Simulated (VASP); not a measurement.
# ScSiRh3 (Pm-3m) in VASP: single point with PBE

Aim: the single point of ScSiRh3 with PBE.

All numbers are computed with VASP 6.6.1; they aren't measurements. Logs are shortened: lines on timing, memory, paths and dates and some standing lists are left out, and cuts for length are marked.

### Step 1. The cell of the first run

Symmetry: Pm-3m, No. 221, cubic system. The conventional cell has a = 4.259 Å, b = 4.259 Å, c = 4.259 Å, α = 90.00°, β = 90.00°, γ = 90.00°. Within 4.0 Å of Sc (site symmetry m-3m) lie 12 Rh at 3.01 Å and 8 Si at 3.69 Å. Within 2.8 Å of Rh (site symmetry 4/mmm) lie 2 Si at 2.13 Å. Within 2.8 Å of Si (site symmetry m-3m) lie 6 Rh at 2.13 Å.

### Step 2. Single point, PBE

File POSCAR:

```
ScSiRh3
1.0
    4.2590350000      0.0000000000      0.0000000000
    0.0000000000      4.2590350000      0.0000000000
    0.0000000000      0.0000000000      4.2590350000
Sc Rh Si
1 3 1
Direct
    0.0000000000      0.0000000000      0.0000000000
    0.0000000000      0.5000000000      0.5000000000
    0.5000000000      0.0000000000      0.5000000000
    0.5000000000      0.5000000000      0.0000000000
    0.5000000000      0.5000000000      0.5000000000
```

File INCAR.step1:

```
PREC = Accurate ; ENCUT = 400
EDIFF = 1E-6 ; ISMEAR = 0
SIGMA = 0.1117 ; LREAL = F
LASPH = T ; NELM = 120
ALGO = Normal ; ISIF = 2
LWAVE = F ; LCHARG = T
LMAXMIX = 4 ; GGA = PE
NBANDS = 38 ; GGA_COMPAT = F
NEDOS = 2001 ; LORBIT = 11
```

File KPOINTS.step1:

```
regular mesh
0
Gamma
  6 6 6
```

File INCAR.step2:

```
PREC = Accurate ; ENCUT = 400
EDIFF = 1E-6 ; ISMEAR = -5
SIGMA = 0.1117 ; LREAL = F
LASPH = T ; NELM = 120
ALGO = Normal ; ISIF = 2
LWAVE = F ; LCHARG = F
LMAXMIX = 4 ; GGA = PE
LORBIT = 11 ; NEDOS = 1001
ICHARG = 11 ; GGA_COMPAT = F
```

File KPOINTS.step2:

```
regular mesh
0
Gamma
  9 9 9
```

Potentials or basis: VASP PAW PBE potentials, release 64 (Sc_sv, Rh_pv, Si).

Started as:

```bash
cat potpaw_PBE.64/Sc_sv/POTCAR potpaw_PBE.64/Rh_pv/POTCAR potpaw_PBE.64/Si/POTCAR > POTCAR
cp INCAR.step1 INCAR
cp KPOINTS.step1 KPOINTS
mpirun -np 1 vasp_std > vasp.out
cp INCAR.step2 INCAR
cp KPOINTS.step2 KPOINTS
mpirun -np 1 vasp_std > vasp.out
```

OUTCAR:

```text
PREC = Accurate
   ENCUT = 400
   EDIFF = 1E-6
   ISMEAR = -5
   LREAL = F
   LASPH = T
   NELM = 120
   ISIF = 2
   GGA = PE
   LORBIT = 11
   ICHARG = 11

 ion  position               nearest neighbor table
   1  0.000  0.000  0.000-   2 3.01   3 3.01   4 3.01   2 3.01   3 3.01   2 3.01   4 3.01   2 3.01
                             3 3.01   4 3.01   3 3.01   4 3.01
   2  0.000  0.500  0.500-   5 2.13   5 2.13   4 3.01   1 3.01   1 3.01   4 3.01   1 3.01   3 3.01
                             1 3.01   3 3.01   4 3.01   3 3.01   4 3.01   3 3.01
   3  0.500  0.000  0.500-   5 2.13   5 2.13   4 3.01   1 3.01   1 3.01   4 3.01   2 3.01   4 3.01
                             2 3.01   4 3.01   1 3.01   2 3.01   1 3.01   2 3.01
   4  0.500  0.500  0.000-   5 2.13   5 2.13   3 3.01   1 3.01   2 3.01   3 3.01   2 3.01   1 3.01
                             3 3.01   3 3.01   1 3.01   2 3.01   2 3.01   1 3.01
   5  0.500  0.500  0.500-   2 2.13   3 2.13   4 2.13   4 2.13   3 2.13   2 2.13

  LATTYP: Found a simple cubic cell.
 ALAT       =     4.2590350000

  Lattice vectors:

 A1 = (   4.2590350000,   0.0000000000,   0.0000000000)
 A2 = (   0.0000000000,   4.2590350000,   0.0000000000)
 A3 = (   0.0000000000,   0.0000000000,   4.2590350000)

Analysis of symmetry for initial positions (statically):
=====================================================================
 Subroutine PRICEL returns:
 Original cell was already a primitive cell.

 Routine SETGRP: Setting up the symmetry group for a
 simple cubic supercell.

 Subroutine GETGRP returns: Found 48 space group operations
 (whereof 48 operations were pure point group operations)
 out of a pool of 48 trial point group operations.

The static configuration has the point symmetry O_h .

Analysis of symmetry for dynamics (positions and initial velocities):
=====================================================================
 Subroutine PRICEL returns:
 Original cell was already a primitive cell.

 Routine SETGRP: Setting up the symmetry group for a
 simple cubic supercell.

 Subroutine GETGRP returns: Found 48 space group operations
 (whereof 48 operations were pure point group operations)
 out of a pool of 48 trial point group operations.

The dynamic configuration has the point symmetry O_h .

 Subroutine INISYM returns: Found 48 space group operations
 (whereof 48 operations are pure point group operations),
 and found     1 'primitive' translations

----------------------------------------------------------------------------------------

                                     Primitive cell

  volume of cell :      77.2563

  direct lattice vectors                    reciprocal lattice vectors
     4.259035000  0.000000000  0.000000000     0.234794971  0.000000000  0.000000000
     0.000000000  4.259035000  0.000000000     0.000000000  0.234794971  0.000000000
     0.000000000  0.000000000  4.259035000     0.000000000  0.000000000  0.234794971

  length of vectors
     4.259035000  4.259035000  4.259035000     0.234794971  0.234794971  0.234794971

  position of ions in fractional coordinates (direct lattice)
     0.000000000  0.000000000  0.000000000
     0.000000000  0.500000000  0.500000000
     0.500000000  0.000000000  0.500000000
     0.500000000  0.500000000  0.000000000
     0.500000000  0.500000000  0.500000000

  ion indices of the primitive-cell ions
   primitive index   ion index
                 1           1
                 2           2
                 3           3
                 4           4
                 5           5

----------------------------------------------------------------------------------------

 KPOINTS: regular mesh

Automatic generation of k-mesh.
 Grid dimensions read from file:
 generate k-points for:    9    9    9

 Generating k-lattice:

  Cartesian coordinates                     Fractional coordinates (reciprocal lattice)
     0.026088330  0.000000000  0.000000000     0.111111111  0.000000000  0.000000000
     0.000000000  0.026088330  0.000000000     0.000000000  0.111111111  0.000000000
     0.000000000  0.000000000  0.026088330     0.000000000  0.000000000  0.111111111

  Length of vectors
     0.026088330  0.026088330  0.026088330

  Shift w.r.t. Gamma in fractional coordinates (k-lattice)
     0.000000000  0.000000000  0.000000000

 TETIRR: Found    353 inequivalent tetrahedra from     4374

 Subroutine IBZKPT returns following result:
 ===========================================

 Found     35 irreducible k-points:

 Following reciprocal coordinates:
            Coordinates               Weight
  0.000000  0.000000  0.000000      1.000000
  0.111111  0.000000  0.000000      6.000000
  0.222222  0.000000  0.000000      6.000000
  0.333333  0.000000  0.000000      6.000000
  0.444444  0.000000  0.000000      6.000000
  0.111111  0.111111  0.000000     12.000000
[... 16 lines left out ...]
  0.333333  0.333333  0.111111     24.000000
  0.444444  0.333333  0.111111     48.000000
 [... further k-points ...]
   k-points           NKPTS =     35   k-points in BZ     NKDIM =     35   number of bands    NBANDS=     36
   number of dos      NEDOS =   1001   number of ions     NIONS =      5
   total plane-waves  NPLWV =  21952
   dimension x,y,z NGX =    28 NGY =   28 NGZ =   28
   dimension x,y,z NGXF=    56 NGYF=   56 NGZF=   56
   ions per type =               1   3   1
   NGX,Y,Z   is equivalent  to a cutoff of  10.93, 10.93, 10.93 a.u.
   NGXF,Y,Z  is equivalent  to a cutoff of  21.86, 21.86, 21.86 a.u.
 SYSTEM =  unknown system
   PREC   = accura    normal or accurate (medium, high low for compatibility)
   ISTART =      0    job   : 0-new  1-cont  2-samecut
   ICHARG =     11    charge: 1-file 2-atom 10-const
   ISPIN  =      1    spin polarized calculation?
   LNONCOLLINEAR =      F non collinear calculations
   LSORBIT =      F    spin-orbit coupling
   LASPH  =      T    aspherical Exc in radial PAW
   ENCUT  =  400.0 eV  29.40 Ry    5.42 a.u.   6.95  6.95  6.95*2*pi/ulx,y,z
   NELM   =    120;   NELMIN=  2; NELMDL=  0     # of ELM steps
   EDIFF  = 0.1E-05   stopping-criterion for ELM
   LREAL  =      F    real-space projection
   EDIFFG = 0.1E-04   stopping-criterion for IOM
   NSW    =      0    number of steps for IOM
   IBRION =     -1    ionic relax: 0-MD 1-quasi-New 2-CG
   NFREE  =      0    steps in history (QN), initial steepest desc. (CG)
   ISIF   =      2    stress and relaxation
   ISYM   =      2    0-nonsym 1-usesym 2-fastsym
   POTIM  = 0.5000    time-step for ionic-motion
   TEBEG  =    0.0;   TEEND  =   0.0 temperature during run
   PSTRESS=    0.0 pullay stress
   NELECT =      60.0000    total number of electrons
   NUPDOWN=      -1.0000    fix difference up-down
   EMIN   =  10.00;   EMAX   =-10.00  energy-range for DOS
   EFERMI =   0.00;   METHOD = LEGACY
   ISMEAR =    -5;   SIGMA  =   0.11  broadening in eV -4-tet -1-fermi 0-gaus
   EFERMI_NEDOS =   21; number of points for ismear=-14 and -15
   IALGO  =     38    algorithm
   IMIX   =      4    mixing-type and parameters
     AMIX     =   0.40;   BMIX     =  1.00
     AMIX_MAG =   1.60;   BMIX_MAG =  1.00
  volume/ion in A,a.u.               =      15.45       104.27
  Fermi-wavevector in a.u.,A,eV,Ry     =   1.504807  2.843672 30.809619  2.264443
  Thomas-Fermi vector in A             =   2.615738
   LORBIT       =     11    0 simple, 1 ext, 2 COOP (PROOUT), +10 PAW based schemes
   GGA     = PE    functional components
   LHFCALC =     F    Hartree Fock is set to
   AEXX    =    0.0000 exact exchange contribution
   IVDW    =     0    specifies the selected vdW correction
   LEPSILON=     F    determine dielectric tensor
   LRPA    =     F    only Hartree local field effects (RPA)
 non-spin polarized calculation
 Fermi weights with tetrahedron method with Bloechl corrections
  energy-cutoff  :      400.00
  volume of cell :       77.26
 maximum number of plane-waves:      1418
 NGX is ok and might be reduce to    28

 number of electron      59.9999978 magnetization

 Free energy of the ion-electron system (eV)
  ---------------------------------------------------
  ext. energy  EPLUGINS =         0.00000000
  ---------------------------------------------------
  free energy    TOTEN  =       -35.42569865 eV

  energy without entropy =      -35.42569865  energy(sigma->0) =      -35.42569865

 E-fermi :   9.0897     XC(G=0): -12.3381

 val. band max:        9.1071944753   @ k =   0.1111   0.0000   0.0000
 cond. band min:       8.8390394283   @ k =   0.0000   0.0000   0.0000
 fundamental gap:     -0.2681550470
 Fermi energy:         9.0897233597

 k-point     1 :       0.0000    0.0000    0.0000
  band No.  band energies     occupation
      1     -41.0488      2.00000
      2     -37.6320      2.00000
      3     -37.6320      2.00000
      4     -37.6320      2.00000
      5     -36.8697      2.00000
      6     -36.8697      2.00000
[... 28 lines left out ...]
     35      12.0588      0.00000
     36      12.0588      0.00000

 k-point     2 :       0.1111    0.0000    0.0000
  band No.  band energies     occupation
      1     -41.0489      2.00000
      2     -37.6321      2.00000
      3     -37.6315      2.00000
      4     -37.6315      2.00000
      5     -36.8707      2.00000
      6     -36.8695      2.00000
[... 28 lines left out ...]
     35      11.9349      0.00000
     36      11.9539      0.00000
[... 817 lines left out ...]
     35      11.1678      0.00000
     36      11.5579      0.00000

 k-point    24 :       0.4444    0.3333    0.1111
  band No.  band energies     occupation
      1     -41.0491      2.00000
      2     -37.7150      2.00000
      3     -37.6102      2.00000
      4     -37.5609      2.00000
      5     -36.9259      2.00000
      6     -36.8910      2.00000
[... 28 lines left out ...]
     35      11.0996      0.00000
     36      11.3838      0.00000

 [... further k-points ...]

------------------------ aborting loop because EDIFF is reached ----------------------------------------

  FORCE on cell =-STRESS in cart. coord.  units (eV):
  Direction    XX          YY          ZZ          XY          YZ          ZX
  --------------------------------------------------------------------------------------
  -------------------------------------------------------------------------------------
  Total        8.3894201      8.3894201      8.3894201     -0.0000000      0.0000000     -0.0000000
  in kB      173.9838347    173.9838347    173.9838347     -0.0000000      0.0000000     -0.0000000
  external PRESSURE =     173.9838347 kB  Pullay stress =       0.0000000 kB

 VOLUME and BASIS-vectors are now :
 -----------------------------------------------------------------------------
  energy-cutoff  :      400.00
  volume of cell :       77.26
      direct lattice vectors                 reciprocal lattice vectors
     4.259035000  0.000000000  0.000000000     0.234794971  0.000000000  0.000000000
     0.000000000  4.259035000  0.000000000     0.000000000  0.234794971  0.000000000
     0.000000000  0.000000000  4.259035000     0.000000000  0.000000000  0.234794971

 POSITION                                       TOTAL-FORCE (eV/Angst)
 -----------------------------------------------------------------------------------
      0.00000      0.00000      0.00000         0.000000      0.000000      0.000000
      0.00000      2.12952      2.12952         0.000000      0.000000      0.000000
      2.12952      0.00000      2.12952         0.000000      0.000000      0.000000
      2.12952      2.12952      0.00000         0.000000      0.000000      0.000000
      2.12952      2.12952      2.12952         0.000000      0.000000      0.000000
 -----------------------------------------------------------------------------------
    total drift:                                0.000000      0.000000      0.000000

  FREE ENERGIE OF THE ION-ELECTRON SYSTEM (eV)
  ---------------------------------------------------
  free  energy   TOTEN  =       -35.4256986496 eV

  energy  without entropy=      -35.4256986496  energy(sigma->0) =      -35.42569865

 total charge

# of ion       s       p       d       tot
------------------------------------------
    1        2.218   6.125   0.857   9.200
    2        0.369   6.287   7.427  14.083
    3        0.369   6.287   7.427  14.083
    4        0.369   6.287   7.427  14.083
    5        0.845   1.095   0.000   1.939
--------------------------------------------------
tot          4.169  26.082  23.137  53.388
```

It took 88 s on 1 thread of Intel Xeon 8481C, shared host; peak memory 0.18 GiB.

What came out:

| Property | Result |
| --- | --- |
| Valence electrons inside the program's atomic spheres | Sc 9.20; Rh 14.08; Si 1.94 |
